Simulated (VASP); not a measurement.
Wanted: the native input for a VASP 6.6.1 run.

```
Task                   : single point
Functional             : PBEsol
Dispersion             : D4
Potentials or basis    : VASP PAW PBE potentials, release 64 (Cd, Te, Mg)
Cutoff                 : 520 eV
k mesh                 : 4 × 4 × 2
Occupations            : fermi-dirac, width 0.05 eV
Spin                   : no spin polarisation
Dipole correction      : no
Further INCAR settings : ALGO = Normal; EDIFF = 1e-06; NBANDS = 21
```

The structure of MgCdTe2 (an interface model) lies in POSCAR:

```
MgCdTe2
1.0
    3.2446380000      3.2446380000      0.0000000000
   -3.2446380000      3.2446380000      0.0000000000
    0.0000000000      0.0000000000      6.4451180000
Cd Te Mg
1 2 1
Direct
    0.9984320000      0.0078490000      0.0033460000
    0.4995040000      0.0006020000      0.2543270000
    0.9939950000      0.5021950000      0.7555290000
    0.4965990000      0.4962140000      0.5016010000
```

The input as run:

INCAR

```
  PREC = Accurate
  ENCUT = 520
  EDIFF = 1E-6
  ISMEAR = -1
  SIGMA = 0.05
  LREAL = False
  LASPH = True
  NELM = 120
  ALGO = Normal
  ISIF = 2
  LWAVE = False
  LCHARG = False
  GGA = PS
  IVDW = 13
  NBANDS = 21
  GGA_COMPAT = False
```

KPOINTS

```
Automatic mesh
0
Gamma
  4 4 2
```

Potentials or basis: VASP PAW PBE potentials, release 64 (Cd, Te, Mg).

Launch:

```bash
$ cat potpaw_PBE.64/Cd/POTCAR potpaw_PBE.64/Te/POTCAR potpaw_PBE.64/Mg/POTCAR > POTCAR
$ mpirun -np 1 vasp_std > vasp.out
```

It gave:

The pressure is -0.8 GPa and the largest force is 0.311 eV/Å. The band gap on the k mesh is 1.39 eV, direct. The dispersion energy per atom is -0.183 eV.

Caveat: the k points lie up to 0.49 Å⁻¹ apart; the PAW data sets were made with another functional, which shifts forces and pressure a little; spin-orbit coupling is left out, which moves the levels of the heavy elements.

It took 48 s on 1 thread of Intel Xeon 6975P-C, on a shared host, peak memory 0.27 GiB.
